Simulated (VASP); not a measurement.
# B3C2 (Pm-3m) in VASP: single point with PBE

Aim: the single point of B3C2 with PBE.

Everything below comes from runs of VASP 6.6.1. Logs are shortened: lines on timing, memory, paths and dates and some standing lists are left out, and cuts for length are marked.

## Step 1: The cell of the first run

Symmetry: Pm-3m, No. 221, cubic system. The conventional cell has a = 3.268 Å, b = 3.268 Å, c = 3.268 Å, α = 90.00°, β = 90.00°, γ = 90.00°. B (site symmetry 4/mmm) has 2 C at 1.63 Å within 2.2 Å. C (site symmetry m-3m) has 6 B at 1.63 Å within 2.2 Å. C (site symmetry m-3m) has 12 B at 2.31 Å and 8 C at 2.83 Å within 3.1 Å.

## Step 2: Single point, PBE

Input file INCAR:

```
PREC = Accurate ; ENCUT = 600
EDIFF = 1E-6 ; ISMEAR = 0
SIGMA = 0.1 ; LREAL = False
LASPH = True ; NELM = 120
ALGO = Normal ; ISIF = 2
LWAVE = False ; LCHARG = False
GGA = PE ; NBANDS = 16
GGA_COMPAT = False
```

Input file KPOINTS:

```
regular mesh
0
Gamma
  12 12 12
```

Input file POSCAR:

```
B3C2
1.0
    3.2681400248      0.0000000000      0.0000000000
    0.0000000000      3.2681400248      0.0000000000
    0.0000000000      0.0000000000      3.2681400248
B C
3 2
Direct
    0.5000000000      0.0000000000      0.0000000000
    0.0000000000      0.5000000000      0.0000000000
    0.0000000000      0.0000000000      0.5000000000
    0.0000000000      0.0000000000      0.0000000000
    0.5000000000      0.5000000000      0.5000000000
```

Potentials or basis: VASP PAW PBE potentials, release 64 (B, C).

Command:

```
$ cat potpaw_PBE.64/B/POTCAR potpaw_PBE.64/C/POTCAR > POTCAR
$ mpirun -np 1 vasp_std > vasp.out
```

OUTCAR:

```text
PREC = Accurate
   ENCUT = 600
   EDIFF = 1E-6
   ISMEAR = 0
   LREAL = False
   LASPH = True
   NELM = 120
   ISIF = 2
   GGA = PE

 ion  position               nearest neighbor table
   1  0.500  0.000  0.000-   4 1.63   4 1.63
   2  0.000  0.500  0.000-   4 1.63   4 1.63
   3  0.000  0.000  0.500-   4 1.63   4 1.63
   4  0.000  0.000  0.000-   1 1.63   2 1.63   3 1.63   3 1.63   2 1.63   1 1.63
   5  0.500  0.500  0.500-

  LATTYP: Found a simple cubic cell.
 ALAT       =     3.2681400248

  Lattice vectors:

 A1 = (   3.2681400248,   0.0000000000,   0.0000000000)
 A2 = (   0.0000000000,   3.2681400248,   0.0000000000)
 A3 = (   0.0000000000,   0.0000000000,   3.2681400248)

Analysis of symmetry for initial positions (statically):
=====================================================================
 Subroutine PRICEL returns:
 Original cell was already a primitive cell.

 Routine SETGRP: Setting up the symmetry group for a
 simple cubic supercell.

 Subroutine GETGRP returns: Found 48 space group operations
 (whereof 48 operations were pure point group operations)
 out of a pool of 48 trial point group operations.

The static configuration has the point symmetry O_h .

Analysis of symmetry for dynamics (positions and initial velocities):
=====================================================================
 Subroutine PRICEL returns:
 Original cell was already a primitive cell.

 Routine SETGRP: Setting up the symmetry group for a
 simple cubic supercell.

 Subroutine GETGRP returns: Found 48 space group operations
 (whereof 48 operations were pure point group operations)
 out of a pool of 48 trial point group operations.

The dynamic configuration has the point symmetry O_h .

 Subroutine INISYM returns: Found 48 space group operations
 (whereof 48 operations are pure point group operations),
 and found     1 'primitive' translations

----------------------------------------------------------------------------------------

                                     Primitive cell

  volume of cell :      34.9062

  direct lattice vectors                    reciprocal lattice vectors
     3.268140025  0.000000000  0.000000000     0.305984441  0.000000000  0.000000000
     0.000000000  3.268140025  0.000000000     0.000000000  0.305984441  0.000000000
     0.000000000  0.000000000  3.268140025     0.000000000  0.000000000  0.305984441

  length of vectors
     3.268140025  3.268140025  3.268140025     0.305984441  0.305984441  0.305984441

  position of ions in fractional coordinates (direct lattice)
     0.500000000  0.000000000  0.000000000
     0.000000000  0.500000000  0.000000000
     0.000000000  0.000000000  0.500000000
     0.000000000  0.000000000  0.000000000
     0.500000000  0.500000000  0.500000000

  ion indices of the primitive-cell ions
   primitive index   ion index
                 1           1
                 2           2
                 3           3
                 4           4
                 5           5

----------------------------------------------------------------------------------------

 KPOINTS: regular mesh

Automatic generation of k-mesh.
 Grid dimensions read from file:
 generate k-points for:   12   12   12

 Generating k-lattice:

  Cartesian coordinates                     Fractional coordinates (reciprocal lattice)
     0.025498703  0.000000000  0.000000000     0.083333333  0.000000000  0.000000000
     0.000000000  0.025498703  0.000000000     0.000000000  0.083333333  0.000000000
     0.000000000  0.000000000  0.025498703     0.000000000  0.000000000  0.083333333

  Length of vectors
     0.025498703  0.025498703  0.025498703

  Shift w.r.t. Gamma in fractional coordinates (k-lattice)
     0.000000000  0.000000000  0.000000000

 Subroutine IBZKPT returns following result:
 ===========================================

 Found     84 irreducible k-points:

 Following reciprocal coordinates:
            Coordinates               Weight
  0.000000  0.000000  0.000000      1.000000
  0.083333  0.000000  0.000000      6.000000
  0.166667  0.000000  0.000000      6.000000
  0.250000  0.000000  0.000000      6.000000
  0.333333  0.000000  0.000000      6.000000
  0.416667  0.000000  0.000000      6.000000
[... 16 lines left out ...]
  0.333333  0.333333  0.000000     12.000000
  0.416667  0.333333  0.000000     24.000000
 [... further k-points ...]
   k-points           NKPTS =     84   k-points in BZ     NKDIM =     84   number of bands    NBANDS=     16
   number of dos      NEDOS =    301   number of ions     NIONS =      5
   total plane-waves  NPLWV =  21952
   dimension x,y,z NGX =    28 NGY =   28 NGZ =   28
   dimension x,y,z NGXF=    56 NGYF=   56 NGZF=   56
   ions per type =               3   2
   NGX,Y,Z   is equivalent  to a cutoff of  14.24, 14.24, 14.24 a.u.
   NGXF,Y,Z  is equivalent  to a cutoff of  28.49, 28.49, 28.49 a.u.
 SYSTEM =  unknown system
   PREC   = accura    normal or accurate (medium, high low for compatibility)
   ISTART =      0    job   : 0-new  1-cont  2-samecut
   ICHARG =      2    charge: 1-file 2-atom 10-const
   ISPIN  =      1    spin polarized calculation?
   LNONCOLLINEAR =      F non collinear calculations
   LSORBIT =      F    spin-orbit coupling
   LASPH  =      T    aspherical Exc in radial PAW
   ENCUT  =  600.0 eV  44.10 Ry    6.64 a.u.   6.53  6.53  6.53*2*pi/ulx,y,z
   NELM   =    120;   NELMIN=  2; NELMDL= -5     # of ELM steps
   EDIFF  = 0.1E-05   stopping-criterion for ELM
   LREAL  =      F    real-space projection
   EDIFFG = 0.1E-04   stopping-criterion for IOM
   NSW    =      0    number of steps for IOM
   IBRION =     -1    ionic relax: 0-MD 1-quasi-New 2-CG
   NFREE  =      0    steps in history (QN), initial steepest desc. (CG)
   ISIF   =      2    stress and relaxation
   ISYM   =      2    0-nonsym 1-usesym 2-fastsym
   POTIM  = 0.5000    time-step for ionic-motion
   TEBEG  =    0.0;   TEEND  =   0.0 temperature during run
   PSTRESS=    0.0 pullay stress
   NELECT =      17.0000    total number of electrons
   NUPDOWN=      -1.0000    fix difference up-down
   EMIN   =  10.00;   EMAX   =-10.00  energy-range for DOS
   EFERMI =   0.00;   METHOD = LEGACY
   ISMEAR =     0;   SIGMA  =   0.10  broadening in eV -4-tet -1-fermi 0-gaus
   EFERMI_NEDOS =   21; number of points for ismear=-14 and -15
   IALGO  =     38    algorithm
   IMIX   =      4    mixing-type and parameters
     AMIX     =   0.40;   BMIX     =  1.00
     AMIX_MAG =   1.60;   BMIX_MAG =  1.00
  volume/ion in A,a.u.               =       6.98        47.11
  Fermi-wavevector in a.u.,A,eV,Ry     =   1.288024  2.434012 22.572130  1.659005
  Thomas-Fermi vector in A             =   2.420002
   LORBIT       =      0    0 simple, 1 ext, 2 COOP (PROOUT), +10 PAW based schemes
   GGA     = PE    functional components
   LHFCALC =     F    Hartree Fock is set to
   AEXX    =    0.0000 exact exchange contribution
   IVDW    =     0    specifies the selected vdW correction
   LEPSILON=     F    determine dielectric tensor
   LRPA    =     F    only Hartree local field effects (RPA)
 non-spin polarized calculation
 Gauss-broadening in eV      SIGMA  =   0.10
  energy-cutoff  :      600.00
  volume of cell :       34.91
 maximum number of plane-waves:      1189
 NGX is ok and might be reduce to    28

 number of electron      16.9999999 magnetization

 Free energy of the ion-electron system (eV)
  ---------------------------------------------------
  ext. energy  EPLUGINS =         0.00000000
  ---------------------------------------------------
  free energy    TOTEN  =       -27.11852956 eV

  energy without entropy =      -27.11078795  energy(sigma->0) =      -27.11465876

 E-fermi :   8.4080     XC(G=0): -12.3415

 val. band max:        8.3975544375   @ k =   0.1667   0.1667   0.1667
 cond. band min:       8.4196738502   @ k =   0.2500   0.2500   0.0833
 fundamental gap:      0.0221194128
 Fermi energy:         8.4080045614

 k-point     1 :       0.0000    0.0000    0.0000
  band No.  band energies     occupation
      1     -10.8337      2.00000
      2      -1.4211      2.00000
      3      -1.4211      2.00000
      4      -1.4211      2.00000
      5      -0.7846      2.00000
      6       5.9368      2.00000
[... 8 lines left out ...]
     15      16.5487      0.00000
     16      16.5487      0.00000

 k-point     2 :       0.0833    0.0000    0.0000
  band No.  band energies     occupation
      1     -10.7711      2.00000
      2      -2.1985      2.00000
      3      -1.3653      2.00000
      4      -1.3653      2.00000
      5      -0.1558      2.00000
      6       5.9973      2.00000
[... 8 lines left out ...]
     15      16.3681      0.00000
     16      16.3681      0.00000

 k-point     3 :       0.1667    0.0000    0.0000
  band No.  band energies     occupation
      1     -10.5873      2.00000
      2      -3.2831      2.00000
      3      -1.2047      2.00000
      4      -1.2047      2.00000
      5       0.5446      2.00000
      6       5.8763      2.00000
[... 8 lines left out ...]
     15      15.8755      0.00000
     16      15.8755      0.00000

 k-point     4 :       0.2500    0.0000    0.0000
  band No.  band energies     occupation
      1     -10.2968      2.00000
      2      -4.3533      2.00000
      3      -0.9631      2.00000
      4      -0.9631      2.00000
      5       1.1375      2.00000
      6       5.3801      2.00000
[... 8 lines left out ...]
     15      15.1827      0.00000
     16      15.1827      0.00000

 k-point     5 :       0.3333    0.0000    0.0000
  band No.  band energies     occupation
      1      -9.9350      2.00000
      2      -5.3054      2.00000
      3      -0.6880      2.00000
      4      -0.6880      2.00000
      5       1.6701      2.00000
      6       4.7559      2.00000
[... 8 lines left out ...]
     15      14.4152      0.00000
     16      14.7780      0.00000

 k-point     6 :       0.4167    0.0000    0.0000
  band No.  band energies     occupation
      1      -9.5884      2.00000
      2      -6.0180      2.00000
      3      -0.4574      2.00000
      4      -0.4574      2.00000
      5       2.1389      2.00000
      6       4.1821      2.00000
[... 8 lines left out ...]
     15      13.7121      0.00000
     16      14.9015      0.00000
[... 267 lines left out ...]
 k-point    21 :       0.4167    0.2500    0.0000
  band No.  band energies     occupation
      1      -9.1788      2.00000
      2      -5.3503      2.00000
      3      -2.4781      2.00000
      4      -0.0843      2.00000
      5       0.2231      2.00000
      6       5.0126      2.00000
[... 8 lines left out ...]
     15      13.5648      0.00000
     16      16.3218      0.00000

 k-point    22 :       0.5000    0.2500    0.0000
  band No.  band energies     occupation
      1      -9.0489      2.00000
      2      -5.5744      2.00000
      3      -2.2972      2.00000
      4      -0.0660      2.00000
      5      -0.0031      2.00000
      6       5.5488      2.00000
[... 8 lines left out ...]
     15      14.3281      0.00000
     16      15.7610      0.00000

 k-point    23 :       0.3333    0.3333    0.0000
  band No.  band energies     occupation
      1      -9.1856      2.00000
      2      -4.6781      2.00000
      3      -3.3060      2.00000
      4      -0.0585      2.00000
      5      -0.0546      2.00000
      6       4.9714      2.00000
[... 8 lines left out ...]
     15      13.6815      0.00000
     16      16.8214      0.00000

 k-point    24 :       0.4167    0.3333    0.0000
  band No.  band energies     occupation
      1      -8.9269      2.00000
      2      -4.8729      2.00000
      3      -3.2285      2.00000
      4      -0.8626      2.00000
      5       0.1291      2.00000
      6       5.4976      2.00000
[... 8 lines left out ...]
     15      14.1800      0.00000
     16      16.4947      0.00000

 [... further k-points ...]

------------------------ aborting loop because EDIFF is reached ----------------------------------------

  FORCE on cell =-STRESS in cart. coord.  units (eV):
  Direction    XX          YY          ZZ          XY          YZ          ZX
  --------------------------------------------------------------------------------------
  -------------------------------------------------------------------------------------
  Total       -0.0343781     -0.0343781     -0.0343781     -0.0000000      0.0000000     -0.0000000
  in kB       -1.5779415     -1.5779415     -1.5779415     -0.0000000      0.0000000     -0.0000000
  external PRESSURE =      -1.5779415 kB  Pullay stress =       0.0000000 kB

 VOLUME and BASIS-vectors are now :
 -----------------------------------------------------------------------------
  energy-cutoff  :      600.00
  volume of cell :       34.91
      direct lattice vectors                 reciprocal lattice vectors
     3.268140025  0.000000000  0.000000000     0.305984441  0.000000000  0.000000000
     0.000000000  3.268140025  0.000000000     0.000000000  0.305984441  0.000000000
     0.000000000  0.000000000  3.268140025     0.000000000  0.000000000  0.305984441

 POSITION                                       TOTAL-FORCE (eV/Angst)
 -----------------------------------------------------------------------------------
      1.63407      0.00000      0.00000         0.000000      0.000000      0.000000
      0.00000      1.63407      0.00000         0.000000      0.000000      0.000000
      0.00000      0.00000      1.63407         0.000000      0.000000      0.000000
      0.00000      0.00000      0.00000         0.000000      0.000000      0.000000
      1.63407      1.63407      1.63407         0.000000      0.000000      0.000000
 -----------------------------------------------------------------------------------
    total drift:                                0.000000      0.000000      0.000000

  FREE ENERGIE OF THE ION-ELECTRON SYSTEM (eV)
  ---------------------------------------------------
  free  energy   TOTEN  =       -27.1185295637 eV

  energy  without entropy=      -27.1107879503  energy(sigma->0) =      -27.11465876
```

It took 42 s on 1 thread of Intel Xeon 8481C, shared host; peak memory 0.18 GiB.

What came out:

| Quantity | Value |
| --- | --- |
| Free energy | -27.1185 eV |
| Pressure | -0.2 GPa |
| Band gap on the k mesh | zero (an odd number of electrons rules out a gap without spin polarisation) |

Levels at points of the mesh, in eV from the Fermi level:
```csv
k point,band 6,band 7,band 8,band 9,band 10,band 11
"(0.00, 0.00, 0.00)",-2.47,-2.47,-0.89,-0.89,-0.89,3.68
"(0.50, 0.00, 0.00)",-4.50,-3.02,-3.02,-0.77,0.29,3.63
"(0.50, 0.50, 0.00)",-1.40,-1.40,-0.58,-0.47,-0.38,0.14
"(0.50, 0.50, 0.50)",-7.75,-7.75,-7.75,5.48,5.48,6.14
```

Caveat: an odd number of electrons without spin polarisation forces a metal; a magnetic or distorted state may lie lower.

The gap in the log of VASP goes by the Fermi energy; the results here count the filled bands.